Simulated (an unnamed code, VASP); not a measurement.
**MgZn2O3: VASP beside the unnamed code**

```
CELL_PARAMETERS angstrom
-1.52417 1.52417 6.44979
1.52417 -1.52417 6.44979
1.52417 1.52417 -6.44979
ATOMIC_POSITIONS crystal
Mg 0.00000 0.00000 0.00000
Zn 0.66735 0.66735 0.00000
Zn 0.33265 0.33265 0.00000
O 0.83461 0.83461 0.00000
O 0.50000 0.50000 0.00000
O 0.16539 0.16539 0.00000
```

Alike in both runs: task single point; functional r2SCAN; k mesh 12 × 12 × 12; occupations gaussian, width 0.02 eV; no spin polarisation.

|  | VASP | unnamed code |
| --- | --- | --- |
| version | VASP 6.6.1 | unnamed code |
| potentials or method | VASP PAW PBE potentials, release 64 (Mg, Zn, O), cutoff 520 eV | scalar-relativistic, plane waves, PAW |
| valence electrons in the cell | 44 | 52 |

```tsv
	VASP	unnamed code	unnamed code less VASP
gap on the k mesh at the Fermi level (eV)	2.05	2.07	+0.021
least direct gap on the mesh (eV)	3.11	3.12	+0.014
pressure (GPa)	-6.5	-6.9	-0.39
traceless stress, the component that is largest in VASP (GPa)	-0.06	0.01	+0.073
rms of the force components (eV/Å)	0.001	0.020	+0.0192
```

VASP's potentials were made for PBE, not for r2SCAN. Atom by atom the forces differ by 0.020 eV/Å (rms over components). VASP's potentials hold 44 valence electrons a cell and the unnamed code's 52, so a difference there can come from the potentials and not from the codes.

Run times:

|  | VASP | unnamed code |
| --- | --- | --- |
| wall time | not given | 28 s |
| run on | 1 core | 4 threads |
| processor | Intel Xeon 6975P-C (Granite Rapids) | Intel Xeon 6975P-C (Granite Rapids) |
| launch command | `mpirun -np 1 vasp_std > vasp.out` | `dft run input.yaml --threads 4 --pin off --max-ram 8192MiB --backend cpu --events-out ev --progress --plain --runs-dir out` |

Each run was timed once on a shared host, so it is rough. A time includes anything else that the run computed. The unnamed code was a development build.
